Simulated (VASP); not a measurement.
# Lu12NO in VASP: single point with PBE

Aim: the single point of Lu12NO with PBE.

Program: VASP 6.6.1. These are calculated values, not measurements. Logs are shortened: lines on timing, memory, paths and dates and some standing lists are left out, and cuts for length are marked.

## 1. The cell of the first run

The cell holds a slab with vacuum, 14 atoms: a = 7.020 Å, b = 7.020 Å, c = 20.563 Å, α = 90.00°, β = 90.00°, γ = 60.00°.

## 2. Single point, PBE

INCAR reads:

```
ALGO = Normal
EDIFF = 1E-7
ENCUT = 520
GGA = PE
ISIF = 2
ISMEAR = -1
LASPH = True
LCHARG = True
LELF = True
LREAL = False
LVHAR = True
LWAVE = False
NBANDS = 168
NCORE = 4
NELM = 80
PREC = Accurate
SIGMA = 0.05
```

KPOINTS reads:

```
k-points
0
Gamma
  2 2 1
```

POSCAR reads:

```
Lu12NO
1.0
    7.0200000000      0.0000000000      0.0000000000
    3.5100000000      6.0794980000      0.0000000000
    0.0000000000      0.0000000000     20.5633500000
Lu N O
12 1 1
Direct
    0.0000000000      0.0000000000      0.0486302086
    0.5000000000      0.0000000000      0.0486302086
    0.0000040299      0.4999919401      0.0486302086
    0.5000040299      0.4999919401      0.0486302086
   -0.1686125921      0.3179374350      0.1804764302
    0.3203748005      0.3745210542      0.1777531385
   -0.1542478473      0.8132250393      0.1714458004
    0.3519656149      0.8135046677      0.1795816343
    0.0468696780     -0.0407763931      0.3039193517
    0.4978193476      0.0327658632      0.2846617891
   -0.0242049956      0.4886094214      0.3301942534
    0.4160944746      0.5647341277      0.3143748465
    0.9185399179      0.7358831272      0.4082895054
    2.1646591980      0.1747841680      0.3544120973
```

Potentials or basis: VASP PAW PBE potentials, release 64 (Lu, N, O).

The run is started by

```bash
$ cat potpaw_PBE.64/Lu/POTCAR potpaw_PBE.64/N/POTCAR potpaw_PBE.64/O/POTCAR > POTCAR
$ mpirun -np 4 vasp_std > vasp.out
```

OUTCAR:

```text
EDIFF = 1E-7
   ENCUT = 520
   GGA = PE
   ISIF = 2
   ISMEAR = -1
   LASPH = True
   LREAL = False
   NELM = 80
   PREC = Accurate

 ion  position               nearest neighbor table
   1  0.000  0.000  0.049-   7 3.27   5 3.33   8 3.44   3 3.51   4 3.51   2 3.51   2 3.51   4 3.51
                             3 3.51
   2  0.500  0.000  0.049-   7 3.29   8 3.38   6 3.50   4 3.51   3 3.51   1 3.51   1 3.51   3 3.51
                             4 3.51
   3  0.000  0.500  0.049-   7 3.16   6 3.30   5 3.45   1 3.51   2 3.51   4 3.51   4 3.51   2 3.51
                             1 3.51
   4  0.500  0.500  0.049-   6 3.24   8 3.30   5 3.38   2 3.51   1 3.51   3 3.51   3 3.51   1 3.51
                             2 3.51
   5  0.831  0.318  0.180-   1 3.33   9 3.36   4 3.38   6 3.41   8 3.42   3 3.45   7 3.50   7 3.53
                             8 3.60  11 3.63   6 3.65  12 3.75
   6  0.320  0.375  0.178-  10 3.03   8 3.20   7 3.22   4 3.24   3 3.30  12 3.32   5 3.41   2 3.50
                             5 3.65  11 3.79
   7  0.846  0.813  0.171-  10 3.16   3 3.16   6 3.22   1 3.27   2 3.29   9 3.45   8 3.47   5 3.50
                             5 3.53   8 3.56
   8  0.352  0.814  0.180-  10 3.11   9 3.16  12 3.19   6 3.20   4 3.30   2 3.38   5 3.42   1 3.44
                             7 3.47   7 3.56   5 3.60
   9  0.047  0.959  0.304-  14 2.30  12 2.69   8 3.16   5 3.36   7 3.45  10 3.48  11 3.54  11 3.62
                            10 3.65
  10  0.498  0.033  0.285-  14 2.49   6 3.03   8 3.11   7 3.16   9 3.48  12 3.54  11 3.58   9 3.65
                            12 3.66  11 3.73
  11  0.976  0.489  0.330-  14 1.98  13 2.25  12 3.41   9 3.54  10 3.58   9 3.62   5 3.63  12 3.71
                            10 3.73   6 3.79
  12  0.416  0.565  0.314-   9 2.69   8 3.19   6 3.32  11 3.41  10 3.54  10 3.66  11 3.71   5 3.75

  13  0.919  0.736  0.408-  11 2.25
  14  0.165  0.175  0.354-  11 1.98   9 2.30  10 2.49

  LATTYP: Found a hexagonal cell.
 ALAT       =     7.0199997103
 C/A-ratio  =     2.9292522577

  Lattice vectors:

 A1 = (  -3.5100000000,  -6.0794980000,   0.0000000000)
 A2 = (   7.0200000000,   0.0000000000,   0.0000000000)
 A3 = (   0.0000000000,   0.0000000000,  20.5633500000)

Analysis of symmetry for initial positions (statically):
=====================================================================
 Subroutine PRICEL returns:
 Original cell was already a primitive cell.

 Routine SETGRP: Setting up the symmetry group for a
 hexagonal supercell.
[... 136 lines left out ...]
   EFERMI =   0.00;   METHOD = LEGACY
   ISMEAR =    -1;   SIGMA  =   0.05  broadening in eV -4-tet -1-fermi 0-gaus
   EFERMI_NEDOS =   21; number of points for ismear=-14 and -15
   IALGO  =     38    algorithm
   IMIX   =      4    mixing-type and parameters
     AMIX     =   0.40;   BMIX     =  1.00
     AMIX_MAG =   1.60;   BMIX_MAG =  1.00
  volume/ion in A,a.u.               =      62.69       423.03
  Fermi-wavevector in a.u.,A,eV,Ry     =   1.158498  2.189244 18.260628  1.342118
  Thomas-Fermi vector in A             =   2.295100
   LORBIT       =      0    0 simple, 1 ext, 2 COOP (PROOUT), +10 PAW based schemes
   GGA     = PE    functional components
   LHFCALC =     F    Hartree Fock is set to
   AEXX    =    0.0000 exact exchange contribution
   IVDW    =     0    specifies the selected vdW correction
   LEPSILON=     F    determine dielectric tensor
   LRPA    =     F    only Hartree local field effects (RPA)
 non-spin polarized calculation
  energy-cutoff  :      520.00
  volume of cell :      877.60
 maximum number of plane-waves:     23604
 NGX is ok and might be reduce to    54

 number of electron     310.9999939 magnetization

 Free energy of the ion-electron system (eV)
  ---------------------------------------------------
  ext. energy  EPLUGINS =         0.00000000
  ---------------------------------------------------
  free energy    TOTEN  =       -63.20483576 eV

  energy without entropy =      -62.97854939  energy(sigma->0) =      -63.09169258

 E-fermi :  -1.4986     XC(G=0):  -5.2387

 val. band max:       -1.5053622926   @ k =   0.5000   0.5000   0.0000
 cond. band min:      -1.4963498486   @ k =   0.0000   0.0000   0.0000
 fundamental gap:      0.0090124440
 Fermi energy:        -1.4986228448

 k-point     1 :       0.0000    0.0000    0.0000
  band No.  band energies     occupation
      1     -58.3382      2.00000
      2     -58.2198      2.00000
      3     -58.1609      2.00000
      4     -58.1269      2.00000
      5     -58.0557      2.00000
      6     -58.0336      2.00000
[... 669 lines left out ...]
    166      -0.4554      0.00000
    167      -0.3168      0.00000
 [bands above 167 left out]

------------------------ aborting loop because EDIFF is reached ----------------------------------------

  FORCE on cell =-STRESS in cart. coord.  units (eV):
  Direction    XX          YY          ZZ          XY          YZ          ZX
  --------------------------------------------------------------------------------------
  -------------------------------------------------------------------------------------
  Total       -4.3242820      6.8479456     -4.5399495     -3.9938541     -3.1806218      2.3961427
  in kB       -7.8945230     12.5017896     -8.2882511     -7.2912850     -5.8066267      4.3744610
  external PRESSURE =      -1.2269948 kB  Pullay stress =       0.0000000 kB

 VOLUME and BASIS-vectors are now :
 -----------------------------------------------------------------------------
  energy-cutoff  :      520.00
  volume of cell :      877.60
      direct lattice vectors                 reciprocal lattice vectors
     7.020000000  0.000000000  0.000000000     0.142450142 -0.082243633  0.000000000
     3.510000000  6.079498000  0.000000000     0.000000000  0.164487265  0.000000000
     0.000000000  0.000000000 20.563350000     0.000000000  0.000000000  0.048630209

 POSITION                                       TOTAL-FORCE (eV/Angst)
 -----------------------------------------------------------------------------------
      0.00000      0.00000      1.00000        -0.031490     -0.144709     -0.004286
      3.51000      0.00000      1.00000         0.066192      0.085607      0.321085
      1.75500      3.03970      1.00000        -0.034721     -0.012503     -0.375731
      5.26500      3.03970      1.00000         0.069179     -0.002765     -0.072563
      6.95230      1.93290      3.71120        -0.064946      0.359013      0.053086
      3.56360      2.27690      3.65520        -0.339608     -0.259263     -0.505909
      8.79160      4.94400      3.52550         0.182328      0.151613     -0.035748
      5.32620      4.94570      3.69280         0.023536      0.176110     -1.049042
      3.69590      5.83160      6.24960        -1.206791      2.720346      2.137759
      3.60970      0.19920      5.85360        -0.879215     -0.089552      2.944912
      8.56510      2.97050      6.78990         0.205039      2.037358      0.658036
      4.90320      3.43330      6.46460         1.292641     -2.388305      0.365550
      9.03110      4.47380      8.39580         0.709691     -0.324580     -3.180767
      1.76940      1.06260      7.28790         0.008166     -2.308372     -1.256383
 -----------------------------------------------------------------------------------
    total drift:                               -0.000734     -0.001221      0.002452

  FREE ENERGIE OF THE ION-ELECTRON SYSTEM (eV)
  ---------------------------------------------------
  free  energy   TOTEN  =       -63.2048357626 eV

  energy  without entropy=      -62.9785493910  energy(sigma->0) =      -63.09169258
```

Run time: 8.3 min. Hardware: 4 MPI ranks of AMD EPYC 7R13 (Zen 3), shared host; peak memory 0.4 GiB.

What came out:

```yaml
Free_energy: -63.2048 eV
Largest_force: 3.664 eV/Å
Band_gap_on_the_k_mesh: zero (an odd number of electrons rules out a gap without spin polarisation)
```

Forces in eV/Å, atoms in the order of the input:
```
Lu  -0.031 -0.145 -0.004
Lu   0.066  0.086  0.321
Lu  -0.035 -0.013 -0.376
Lu   0.069 -0.003 -0.073
Lu  -0.065  0.359  0.053
Lu  -0.340 -0.259 -0.506
Lu   0.182  0.152 -0.036
Lu   0.024  0.176 -1.049
Lu  -1.207  2.720  2.138
Lu  -0.879 -0.090  2.945
Lu   0.205  2.037  0.658
Lu   1.293 -2.388  0.366
N    0.710 -0.325 -3.181
O    0.008 -2.308 -1.256
```

Caveat: the k points lie up to 0.52 Å⁻¹ apart, too coarse for converged energies and pressures of a metal; there is no dipole correction, which matters where the two faces differ; spin-orbit coupling is left out, which moves the levels of the heavy elements.
